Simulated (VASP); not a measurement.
Crystal: Ga4Si.

```
Ga Si
1.0
     3.06329    0.00000    0.00000
    -1.53165    2.65289    0.00000
     0.00000    0.00000    9.84997
Ga Si
4 1
Cartesian
  0.0000 1.7686 8.5286
  0.0000 1.7686 3.7114
  1.5316 0.8843 1.3213
  1.5316 0.8843 6.1385
  0.0000 0.0000 0.0000
```

The cell was generated, and may not be a known phase.

- Program: VASP 6.6.1
- Task: relaxation of cell and atoms
- Functional: PBE
- Potentials or basis: VASP PAW PBE potentials, release 64 (Ga_d, Si)
- Cutoff: 500 eV
- k mesh: 6 × 6 × 2
- Occupations: gaussian, width 0.1 eV
- Spin: no spin polarisation

At the start: pressure 29.6 GPa; volume 16.01 Å³/atom.

Where does the relaxation end?

Over 16 steps the energy falls by 630.9 meV/atom and the volume is 18.48 Å³/atom (+15.4 %); space group P-3m1 (No. 164, to 0.1 Å) before and after.

Step by step:
```tsv
step	energy change (eV)	largest force (eV/Å)	pressure (GPa)	volume (Å³)
1	0.0000	5.6266	29.55	80.05
2	-2.3279	0.1063	-6.63	119.36
3	-2.6701	0.8712	-1.96	105.00
4	-2.6699	0.9140	-1.70	104.46
5	-2.7750	0.9173	-1.32	101.80
6	-2.9885	0.6614	1.10	94.08
7	-2.2227	2.1885	14.48	79.77
8	-2.9780	0.6818	2.06	92.58
9	-3.0501	0.5614	1.24	92.75
10	-3.0857	0.5709	0.46	93.00
11	-3.1128	0.4160	-0.16	93.53
12	-3.1409	0.1109	-1.28	94.68
13	-3.1536	0.0308	-0.30	92.85
14	-3.1541	0.0433	-0.05	92.43
15	-3.1541	0.0404	-0.10	92.47
16	-3.1544	0.0208	-0.04	92.41
```

Final structure:
```
Ga Si
1.0
     3.18238    0.00000    0.00000
    -1.59119    2.75602    0.00000
     0.00000    0.00000   10.53565
Ga Si
4 1
Direct
  0.33333 0.66667 0.82046
  0.33333 0.66667 0.38949
  0.66667 0.33333 0.17954
  0.66667 0.33333 0.61051
  0.00000 0.00000 0.00000
```

Caveat: the k points lie up to 0.38 Å⁻¹ apart in the final cell, too coarse for converged energies and pressures of a metal; the volume moved by over 15 % at a fixed basis, so the end points are rough.

Time and hardware: the PBE cell relaxation behind this (5 atoms in its input) took 15 min (wall time) on one MPI rank of Intel Xeon 8259CL. Launch command: `mpirun -np 1 vasp_std > vasp.out`. The host was shared, so the time is rough.
